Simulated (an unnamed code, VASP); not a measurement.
This is a calculation of AgI for the unnamed code.

The input input.yaml:

```yaml
crystal:
  lattice:
    - [4.496300239, 0.0, 0.0]
    - [-2.2481501195, 3.89391023, 0.0]
    - [0.0, 0.0, 7.3664875375]
  atoms:
    - { symbol: I, position: [0.3333333333, 0.6666666667, 0.5] }
    - { symbol: I, position: [0.6666666667, 0.3333333333, 0.0] }
    - { symbol: Ag, position: [0.3333333333, 0.6666666667, 0.13] }
    - { symbol: Ag, position: [0.6666666667, 0.3333333333, 0.63] }
kpoints:
  mp_grid: { grid: [7, 7, 4] }
scf:
  occupations: { method: fermi_dirac, width: 0.05 }
hamiltonian:
  xc: pbesol
  pseudopotentials: { kind: all_electron, lapw: { basis_error: 0.001 } }
output:
  forces: true
  stress: true
  eigenvalues: true
```

Potentials or basis: all-electron LAPW, scalar-relativistic.

Run with:

```sh
$ dft run input.yaml --threads 2 --pin off --max-ram 8192MiB --backend cpu --events-out ev --progress --plain --runs-dir out
```

Set up the same calculation for VASP 6.6.1. Potentials there: VASP PAW PBE potentials, release 64 (I, Ag).

As run (the cutoff follows the program's own potentials):

Contents of INCAR:

```
SYSTEM = AgI
PREC     = Accurate       ! precision mode
ENCUT    = 500            ! plane-wave cutoff, eV
EDIFF    = 1E-6           ! SCF threshold, eV
ISMEAR   = -1             ! smearing method
SIGMA    = 0.05           ! smearing width, eV
LREAL    = .FALSE.        ! projectors in reciprocal space
LASPH    = .TRUE.         ! aspherical terms in the spheres
NELM     = 120            ! most SCF steps
ALGO     = Normal         ! electronic algorithm
ISIF     = 2              ! what is computed and relaxed
LWAVE    = .FALSE.        ! write WAVECAR
LCHARG   = .FALSE.        ! write CHGCAR
GGA      = PS             ! functional
NBANDS   = 26             ! bands
GGA_COMPAT= .FALSE.
```

KPOINTS

```
regular mesh
0
G
  7 7 4
  0 0 0
```

File POSCAR:

```
AgI
1.0
    4.4963002390      0.0000000000      0.0000000000
   -2.2481501195      3.8939102300      0.0000000000
    0.0000000000      0.0000000000      7.3664875375
I Ag
2 2
Direct
    0.3333333333      0.6666666667      0.5000000000
    0.6666666667      0.3333333333      0.0000000000
    0.3333333333      0.6666666667      0.1300000000
    0.6666666667      0.3333333333      0.6300000000
```

Potentials or basis: VASP PAW PBE potentials, release 64 (I, Ag).

The run is started by

```bash
$ cat potpaw_PBE.64/I/POTCAR potpaw_PBE.64/Ag/POTCAR > POTCAR
$ mpirun -np 1 vasp_std > vasp.out
```

Both were run:

|  | VASP | unnamed code | unnamed code less VASP |
| --- | --- | --- | --- |
| gap on the k mesh at the Fermi level (eV) | 1.24 | 1.24 | -0.004 |
| least direct gap on the mesh (eV) | 1.24 | 1.24 | -0.004 |
| pressure (GPa) | 1.5 | 1.5 | +0.06 |
| traceless stress, the component that is largest in VASP (GPa) | 0.51 | 0.52 | +0.004 |
| rms of the force components (eV/Å) | 0.058 | 0.059 | +0.0002 |

VASP's potentials were made for PBE, not for PBEsol. Atom by atom the forces differ by 0.000 eV/Å (rms over components). The unnamed code ran all-electron here, and VASP with PAW potentials.

Neither program's run includes spin-orbit coupling.

How long it took:

|  | unnamed code | VASP |
| --- | --- | --- |
| wall time | 48 s | not given |
| run on | 2 threads | 1 core |
| processor | Arm Neoverse V2 | Intel Xeon 8259CL |
| launch command | `dft run input.yaml --threads 2 --pin off --max-ram 8192MiB --backend cpu --events-out ev --progress --plain --runs-dir out` | `mpirun -np 1 vasp_std > vasp.out` |

Each run was timed once on a host shared with other jobs, which can slow it. A time includes anything else that the run computed. The unnamed code was a development build.
